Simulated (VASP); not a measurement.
# InSe (P-1) in VASP: single point with PBE

Aim: the single point of InSe with PBE.

All numbers are computed with VASP 6.6.1; they aren't measurements. Logs are shortened: lines on timing, memory, paths and dates and some standing lists are left out, and cuts for length are marked.

## Step 1: The cell of the first run

The typed cell holds 4 atoms: a = 6.102 Å, b = 6.102 Å, c = 5.708 Å, α = 107.13°, β = 107.13°, γ = 39.51°.

## Step 2: Single point, PBE (atoms displaced along several vibrational modes)

INCAR

```
ALGO     = Normal         # electronic algorithm
EDIFF    = 1E-7           # SCF threshold, eV
ENCUT    = 520            # plane-wave cutoff, eV
GGA      = PE             # functional
ISIF     = 2              # what is computed and relaxed
ISMEAR   = 0              # smearing method
LASPH    = T              # aspherical terms in the spheres
LCHARG   = F              # write CHGCAR
LREAL    = F              # projectors in reciprocal space
LWAVE    = F              # write WAVECAR
NBANDS   = 27             # bands
NELM     = 60             # most SCF steps
PREC     = Accurate       # precision mode
SIGMA    = 0.05           # smearing width, eV
```

KPOINTS

```
k-points
0
Gamma
  8 8 6
```

POSCAR

```
InSe
1.0
    5.7418854575     -2.0623790766     -0.1306417848
    5.7418854575      2.0623790766     -0.1306417848
   -1.6623467844      0.0000000000      5.4603689881
In Se
2 2
Direct
    0.9019215448      0.8816077557      0.0731573398
    0.0980784552      0.1183922443      0.9268426602
    0.6925014800      0.6533719131      0.6919091170
    0.3074985200      0.3466280869      0.3080908830
```

Potentials or basis: VASP PAW PBE potentials, release 64 (In_d, Se).

On the command line:

```
$ cat potpaw_PBE.64/In_d/POTCAR potpaw_PBE.64/Se/POTCAR > POTCAR
$ mpirun -np 1 vasp_std > vasp.out
```

OUTCAR:

```text
EDIFF = 1E-7
   ENCUT = 520
   GGA = PE
   ISIF = 2
   ISMEAR = 0
   LASPH = T
   LREAL = F
   NELM = 60
   PREC = Accurate

 ion  position               nearest neighbor table
   1  0.902  0.882  0.073-   4 2.60   3 2.76   4 2.78   2 2.86   2 3.68   2 3.77
   2  0.098  0.118  0.927-   3 2.60   4 2.76   3 2.78   1 2.86   1 3.68   1 3.77
   3  0.693  0.653  0.692-   2 2.60   1 2.76   2 2.78
   4  0.307  0.347  0.308-   1 2.60   2 2.76   1 2.78

  LATTYP: Found a base centered monoclinic cell.
 ALAT       =    11.4867429471
 B/A-ratio  =     0.3590885747
 C/A-ratio  =     0.4969036053
 COS(beta)  =    -0.3129261517

  Lattice vectors:

 A1 = (   5.7418854575,  -2.0623790766,  -0.1306417848)
 A2 = (   5.7418854575,   2.0623790766,  -0.1306417848)
 A3 = (  -1.6623467844,   0.0000000000,   5.4603689881)

Analysis of symmetry for initial positions (statically):
=====================================================================
 Subroutine PRICEL returns:
 Original cell was already a primitive cell.

 Routine SETGRP: Setting up the symmetry group for a
 base centered monoclinic supercell.

 Subroutine GETGRP returns: Found  2 space group operations
 (whereof  2 operations were pure point group operations)
 out of a pool of  4 trial point group operations.

The static configuration has the point symmetry S_2 .

Analysis of symmetry for dynamics (positions and initial velocities):
=====================================================================
 Subroutine PRICEL returns:
 Original cell was already a primitive cell.

 Routine SETGRP: Setting up the symmetry group for a
 base centered monoclinic supercell.

 Subroutine GETGRP returns: Found  2 space group operations
 (whereof  2 operations were pure point group operations)
 out of a pool of  4 trial point group operations.

The dynamic configuration has the point symmetry S_2 .

 Subroutine INISYM returns: Found  2 space group operations
 (whereof  2 operations are pure point group operations),
 and found     1 'primitive' translations

----------------------------------------------------------------------------------------

                                     Primitive cell

  volume of cell :     128.4270

  direct lattice vectors                    reciprocal lattice vectors
[... 88 lines left out ...]
   LASPH  =      T    aspherical Exc in radial PAW
   ENCUT  =  520.0 eV  38.22 Ry    6.18 a.u.  11.35 11.35 10.61*2*pi/ulx,y,z
   NELM   =     60;   NELMIN=  2; NELMDL= -5     # of ELM steps
   EDIFF  = 0.1E-06   stopping-criterion for ELM
   LREAL  =      F    real-space projection
   EDIFFG = 0.1E-05   stopping-criterion for IOM
   NSW    =      0    number of steps for IOM
   IBRION =     -1    ionic relax: 0-MD 1-quasi-New 2-CG
   NFREE  =      0    steps in history (QN), initial steepest desc. (CG)
   ISIF   =      2    stress and relaxation
   ISYM   =      2    0-nonsym 1-usesym 2-fastsym
   POTIM  = 0.5000    time-step for ionic-motion
   TEBEG  =    0.0;   TEEND  =   0.0 temperature during run
   PSTRESS=    0.0 pullay stress
   NELECT =      38.0000    total number of electrons
   NUPDOWN=      -1.0000    fix difference up-down
   EMIN   =  10.00;   EMAX   =-10.00  energy-range for DOS
   EFERMI =   0.00;   METHOD = LEGACY
   ISMEAR =     0;   SIGMA  =   0.05  broadening in eV -4-tet -1-fermi 0-gaus
   EFERMI_NEDOS =   21; number of points for ismear=-14 and -15
   IALGO  =     38    algorithm
   IMIX   =      4    mixing-type and parameters
     AMIX     =   0.40;   BMIX     =  1.00
     AMIX_MAG =   1.60;   BMIX_MAG =  1.00
  volume/ion in A,a.u.               =      32.11       216.67
  Fermi-wavevector in a.u.,A,eV,Ry     =   1.090897  2.061497 16.191712  1.190057
  Thomas-Fermi vector in A             =   2.227131
   LORBIT       =      0    0 simple, 1 ext, 2 COOP (PROOUT), +10 PAW based schemes
   GGA     = PE    functional components
   LHFCALC =     F    Hartree Fock is set to
   AEXX    =    0.0000 exact exchange contribution
   IVDW    =     0    specifies the selected vdW correction
   LEPSILON=     F    determine dielectric tensor
   LRPA    =     F    only Hartree local field effects (RPA)
 non-spin polarized calculation
 Gauss-broadening in eV      SIGMA  =   0.05
  energy-cutoff  :      520.00
  volume of cell :      128.43
 maximum number of plane-waves:      3490
 NGX is ok and might be reduce to    48

 number of electron      37.9999997 magnetization

 Free energy of the ion-electron system (eV)
  ---------------------------------------------------
  ext. energy  EPLUGINS =         0.00000000
  ---------------------------------------------------
  free energy    TOTEN  =       -13.98920862 eV

  energy without entropy =      -13.98920862  energy(sigma->0) =      -13.98920862

 E-fermi :   3.3460     XC(G=0):  -8.4567

 val. band max:        3.1018534114   @ k =   0.5000   0.5000   0.0000
 cond. band min:       4.0450500328   @ k =  -0.3750  -0.3750   0.1667
 fundamental gap:      0.9431966214
 Fermi energy:         3.3459850146

 k-point     1 :       0.0000    0.0000    0.0000
  band No.  band energies     occupation
      1     -11.5078      2.00000
      2     -11.3847      2.00000
      3     -11.2562      2.00000
      4     -11.2328      2.00000
      5     -11.1875      2.00000
      6     -11.1851      2.00000
[... 709 lines left out ...]
     26       9.3199      0.00000
     27      10.5982      0.00000

 [... further k-points ...]

------------------------ aborting loop because EDIFF is reached ----------------------------------------

  FORCE on cell =-STRESS in cart. coord.  units (eV):
  Direction    XX          YY          ZZ          XY          YZ          ZX
  --------------------------------------------------------------------------------------
  -------------------------------------------------------------------------------------
  Total       -0.4646818      0.0808311      0.1147523      1.1077586     -1.6026228     -0.0384808
  in kB       -5.7970889      1.0084004      1.4315801     13.8197250    -19.9933509     -0.4800633
  external PRESSURE =      -1.1190361 kB  Pullay stress =       0.0000000 kB

 VOLUME and BASIS-vectors are now :
 -----------------------------------------------------------------------------
  energy-cutoff  :      520.00
  volume of cell :      128.43
      direct lattice vectors                 reciprocal lattice vectors
     5.741885457 -2.062379077 -0.130641785     0.087686792 -0.242438456  0.026695239
     5.741885457  2.062379077 -0.130641785     0.087686792  0.242438456  0.026695239
    -1.662346784  0.000000000  5.460368988     0.004195892  0.000000000  0.184415198

 POSITION                                       TOTAL-FORCE (eV/Angst)
 -----------------------------------------------------------------------------------
     10.11921     -0.04189      0.16646         0.084897      0.476054     -0.270153
     -0.29778      0.04189      5.03262        -0.084897     -0.476054      0.270153
      6.57766     -0.08070      3.60225        -0.025492      0.620242     -0.073193
      3.24377      0.08070      1.59683         0.025492     -0.620242      0.073193
 -----------------------------------------------------------------------------------
    total drift:                                0.000000     -0.000000     -0.000000

  FREE ENERGIE OF THE ION-ELECTRON SYSTEM (eV)
  ---------------------------------------------------
  free  energy   TOTEN  =       -13.9892086210 eV

  energy  without entropy=      -13.9892086210  energy(sigma->0) =      -13.98920862
```

stdout:

```text
POSCAR found type information on POSCAR InSe
 POSCAR found :  2 types and       4 ions
 scaLAPACK will be used
 LDA part: xc-table for (Slater+PW92), standard interpolation
 POSCAR, INCAR and KPOINTS ok, starting setup
 FFT: planning ... GRIDC
 FFT: planning ... GRID_SOFT
 FFT: planning ... GRID
 WAVECAR not read
 entering main loop
```

It took 22 min on 1 thread of Intel Xeon 8259CL, shared host; peak memory 0.73 GiB.

Results:

* Free energy: -13.9892 eV
* Pressure: -0.1 GPa
* Largest force: 0.625 eV/Å
* Band gap on the k mesh: 0.94 eV (least direct gap 1.09 eV)

Forces in eV/Å, atoms in the order of the input:
```
In   0.085  0.476 -0.270
In  -0.085 -0.476  0.270
Se  -0.025  0.620 -0.073
Se   0.025 -0.620  0.073
```

Levels at points of the mesh, in eV from the valence-band top:
```
           k point  band 17  band 18  band 19  band 20  band 21  band 22
(0.00, 0.00, 0.00)    -1.90    -1.19    -1.11     2.00     2.76     3.02
(0.50, 0.00, 0.00)    -2.12    -2.00    -1.30     1.42     2.42     3.71
(0.00, 0.50, 0.00)    -2.20    -1.96    -0.98     1.28     2.34     3.50
(0.50, 0.50, 0.00)    -1.29    -0.93     0.00     1.33     2.40     3.61
(0.00, 0.00, 0.50)    -1.49    -1.24    -0.85     1.01     1.67     3.37
(0.50, 0.00, 0.50)    -2.04    -1.73    -1.27     2.29     2.70     3.20
(0.00, 0.50, 0.50)    -2.14    -1.82    -1.25     1.98     2.95     3.54
(0.50, 0.50, 0.50)    -1.36    -1.19    -0.36     1.76     2.62     3.90
```

Caveat: the cell differs from its parent crystal (atoms displaced along several vibrational modes); spin-orbit coupling is left out, which moves the levels of the heavy elements.
